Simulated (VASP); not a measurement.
**TiAl: single point with r2SCAN**

Crystal: TiAl.

```
Ti Al
1.0
     2.69820    0.00000    0.00000
    -1.34910    2.33671    0.00000
     0.00000    0.00000    5.28269
Ti Al
1 1
Cartesian
  0.0000 0.0000 0.0000
  0.0000 1.5578 2.6413
```

This cell differs from its parent crystal: ratio of the length along z to the lengths across it x 1.2, volume and fractional coordinates fixed.

```json
{
  "Program": "VASP 6.6.1",
  "Task": "single point",
  "Functional": "r2SCAN",
  "Potentials or basis": "VASP PAW PBE potentials, release 64 (Ti_sv, Al)",
  "Cutoff": "520 eV",
  "k mesh": "24 × 24 × 12",
  "Occupations": "gaussian, width 0.15 eV",
  "Spin": "no spin polarisation"
}
```

* Pressure: 0.9 GPa
* Band gap on the k mesh: zero (an odd number of electrons rules out a gap without spin polarisation)

Stress tensor (GPa, compression positive):
```
 12.67   0.00   0.00
  0.00  12.67   0.00
  0.00   0.00 -22.61
```

Levels at points of the mesh, in eV from the Fermi level:
```csv
k point,band 4,band 5,band 6,band 7,band 8,band 9,band 10,band 11
"(0.00, 0.00, 0.00)",-33.60,-10.04,-3.55,-3.43,1.33,1.33,1.95,3.44
"(0.50, 0.00, 0.00)",-33.83,-3.86,-2.66,-1.82,-1.65,2.67,3.52,3.53
"(0.00, 0.00, 0.50)",-33.60,-9.54,-6.09,-1.64,1.33,1.33,3.42,3.42
"(0.50, 0.00, 0.50)",-33.83,-3.73,-2.81,-2.30,0.71,0.91,1.65,2.62
```

Run time: 13 min on 1 thread of Intel Xeon 8259CL (shared host), peak memory 0.32 GiB.

Caveat: the stress differs along the axes, from -23 to 13 GPa; the PAW data sets were made with another functional, which shifts forces and pressure a little.
